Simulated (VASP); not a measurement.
Runs of VASP 6.6.1 on BN. The structure is that of space group F-43m (No. 216), or close to it. The cells are those of the table. 

```tsv
cell	k mesh	smearing	gap on the mesh (eV)	pressure (GPa)
a = 2.556 Å, angles 60.0°, 2 atoms	8 × 8 × 8	gaussian 0.1 eV	4.98	(c)
a = 2.473 Å, angles 60.0°, 2 atoms	12 × 12 × 12	gaussian 0.02 eV	5.09	45.4
a = 2.627 Å, angles 60.0°, 2 atoms	12 × 12 × 12	gaussian 0.02 eV	4.87	-27.9
a = 2.527 Å, angles 60.0°, 2 atoms	12 × 12 × 12	gaussian 0.02 eV	5.02	(a)
a = 2.603 Å, angles 60.0°, 2 atoms	12 × 12 × 12	gaussian 0.02 eV	(b)	-19.5
a = 2.578 Å, angles 60.0°, 2 atoms	12 × 12 × 12	gaussian 0.02 eV	(d)	-9.9
```

Alike in all rows: level r2SCAN; potentials or basis VASP PAW PBE potentials, release 64 (B, N); no spin polarisation; cutoff (eV) 660.

**Question.** Fill in the values left out.

**Answer.** (a) 13.9; (b) 4.91; (c) -0.5; (d) 4.95.

Caveats: the PAW data sets were made with another functional, which shifts forces and pressure a little; the cell stands under tension (at least some runs); the cell stands under pressure (at least some runs).

A k mesh can miss the band edges.

Cost: 6 timed runs behind this (r2SCAN single point; inputs of 2 atoms) took 20 to 64 s of wall time each (median 52 s), on one MPI rank of Intel Xeon (Emerald Rapids) or Intel Xeon 8481C. Launch command: `mpirun -np 1 vasp_std > vasp.out`. The hosts were shared, so the times are rough.
